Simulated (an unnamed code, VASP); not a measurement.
# Two plane-wave programs on WSe2

Contents of INCAR:

```
SYSTEM = WSe2
  PREC = Accurate
  ENCUT = 520
  EDIFF = 1E-7
  ISMEAR = 0
  SIGMA = 0.05
  LREAL = .False.
  LASPH = .True.
  NELM = 80
  ALGO = Normal
  ISIF = 2
  LWAVE = .False.
  LCHARG = .True.
  GGA = PS
  LELF = .True.
  LVHAR = .True.
  NBANDS = 20
```

Contents of KPOINTS:

```
regular mesh
0
Gamma
  12 12 2
  0 0 0
```

Contents of POSCAR:

```
WSe2
1.0
    3.3179375931      0.0000000000      0.0000000000
   -1.6589687966      2.9165195174      0.0000000000
    0.0000000000      0.0000000000     16.6581424200
W Se
1 2
Direct
    0.0000000000      0.0000000000      0.0000000000
    0.3333333333      0.6666666667      0.0997865200
    0.3333333333      0.6666666667      0.9002134800
```

Input for the unnamed code:

```yaml
crystal:
  lattice:
    - [3.3179375931, 0.0, 0.0]
    - [-1.6589687966, 2.9165195174, 0.0]
    - [0.0, 0.0, 16.65814242]
  atoms:
    - { symbol: W, position: [0.0, 0.0, 0.0] }
    - { symbol: Se, position: [0.3333333333, 0.6666666667, 0.09978652] }
    - { symbol: Se, position: [0.3333333333, 0.6666666667, 0.90021348] }
basis:
  ecutwfc: 420
kpoints:
  mp_grid: { grid: [12, 12, 2] }
hamiltonian:
  xc: pbesol
scf:
  occupations: { method: gaussian, width: 0.05 }
output:
  forces: true
  stress: true
  eigenvalues: true
```

Change from the starting cell: strain +0.0150 x Voigt [0, 1, 0, 0, 0, 0], atoms carried along.

Alike in both runs: task single point; functional PBEsol; k mesh 12 × 12 × 2; occupations gaussian, width 0.05 eV; no spin polarisation.

|  | VASP | unnamed code |
| --- | --- | --- |
| version | VASP 6.6.1 | unnamed code |
| potentials or method | VASP PAW PBE potentials, release 64 (W_sv, Se) | scalar-relativistic, plane waves, PAW |
| plane-wave cutoff (eV) | 520 | 420 |
| valence electrons in the cell | 26 | 46 |

|  | VASP | unnamed code | unnamed code less VASP |
| --- | --- | --- | --- |
| gap on the k mesh at the Fermi level (eV) | 1.44 | 1.45 | +0.003 |
| least direct gap on the mesh (eV) | 1.44 | 1.45 | +0.003 |
| rms of the force components (eV/Å) | 0.115 | 0.139 | +0.0242 |

VASP's potentials were made for PBE, not for PBEsol. Atom by atom the forces differ by 0.026 eV/Å (rms over components). VASP's potentials hold 26 valence electrons a cell and the unnamed code's 46, so a difference there can come from the potentials and not from the codes.

Neither program's run includes spin-orbit coupling.

Run times:

|  | unnamed code | VASP |
| --- | --- | --- |
| wall time | 49 s | not given |
| run on | 1 thread | 1 core |
| processor | Intel Xeon at 2.5 GHz (Skylake/Cascade Lake) | Intel Xeon 6975P-C (Granite Rapids) |
| launch command | `dft run input.yaml --threads 1 --pin off --max-ram 2560MiB --backend cpu --events-out ev --progress --plain --runs-dir out` | `mpirun -np 1 vasp_std > vasp.out` |

Each run was timed once on a host shared with other jobs, which can slow it. A run may also have computed things that aren't shown. The unnamed code was a development build.
